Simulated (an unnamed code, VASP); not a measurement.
In2Au in VASP and in the unnamed code

The input INCAR:

```
PREC = Accurate
ENCUT = 520
EDIFF = 1E-8
ISMEAR = -1
SIGMA = 0.05
LREAL = False
LASPH = True
NELM = 100
ALGO = Normal
ISIF = 2
LWAVE = False
LCHARG = False
LEFG = True
NBANDS = 26
```

Contents of KPOINTS:

```
Automatic mesh
0
Gamma
  10 10 10
```

File POSCAR:

```
In2Au
1.0
    0.0000000000      3.2937812218      3.2937812218
    3.2937812218      0.0000000000      3.2937812218
    3.2937812218      3.2937812218      0.0000000000
In Au
2 1
Direct
    0.2500000000      0.2500000000      0.2500000000
    0.7500000000      0.7500000000      0.7500000000
    0.0000000000      0.0000000000      0.0000000000
```

Input for the unnamed code:

```yaml
crystal:
  lattice:
    - [0.0, 3.2937812218, 3.2937812218]
    - [3.2937812218, 0.0, 3.2937812218]
    - [3.2937812218, 3.2937812218, 0.0]
  atoms:
    - { symbol: In, position: [0.25, 0.25, 0.25] }
    - { symbol: In, position: [0.75, 0.75, 0.75] }
    - { symbol: Au, position: [0.0, 0.0, 0.0] }
kpoints:
  mp_grid: { grid: [10, 10, 10] }
scf:
  occupations: { method: fermi_dirac, width: 0.05 }
hamiltonian:
  xc: lda
  pseudopotentials: { kind: paw }
output:
  forces: true
  stress: true
  eigenvalues: true
  efg: { contact_densities: true }
  write_density: true
  write_potential: true
  elf: true
  volumetric_format: npy
```

Change from the starting cell: volume scaled by 1.04, PAW files.

Alike in both runs: task electric field gradients; functional LDA; k mesh 10 × 10 × 10; occupations fermi-dirac, width 0.05 eV; no spin polarisation.

|  | VASP | unnamed code |
| --- | --- | --- |
| version | VASP 6.6.1 | unnamed code |
| potentials or method | VASP PAW LDA potentials, release 64 (In_d, Au) | PAW with the unnamed code's default frozen-core files, scalar-relativistic |
| plane-wave cutoff (eV) | 520 | 420 |
| valence electrons in the cell | 37 | 45 |

VASP gave:

| Property | Result |
| --- | --- |
| pressure (GPa) | -3.6 |

Problem. Estimate the unnamed code's values.

Solution. Pressure (GPa): -3.8.

LDA's correlation is that of Perdew and Zunger in VASP and of Perdew and Wang (1992) in the unnamed code. VASP's potentials hold 37 valence electrons a cell and the unnamed code's 45, so a difference there can come from the potentials and not from the codes.

Neither program's run includes spin-orbit coupling.

How long it took:

|  | VASP | unnamed code |
| --- | --- | --- |
| wall time | not given | 9.8 s |
| run on | 1 core | 1 thread |
| processor | Intel Xeon Platinum 8488C (Sapphire Rapids) | Arm Neoverse V1 |
| launch command | `mpirun -np 1 vasp_std > vasp.out` | `dft run input.yaml --threads 1 --pin off --max-ram 4096MiB --backend cpu --events-out ev --progress --plain --runs-dir out` |

Each time is that of a single run on a host shared with other jobs, which can slow it. A time includes anything else that the run computed. The unnamed code was a development build.
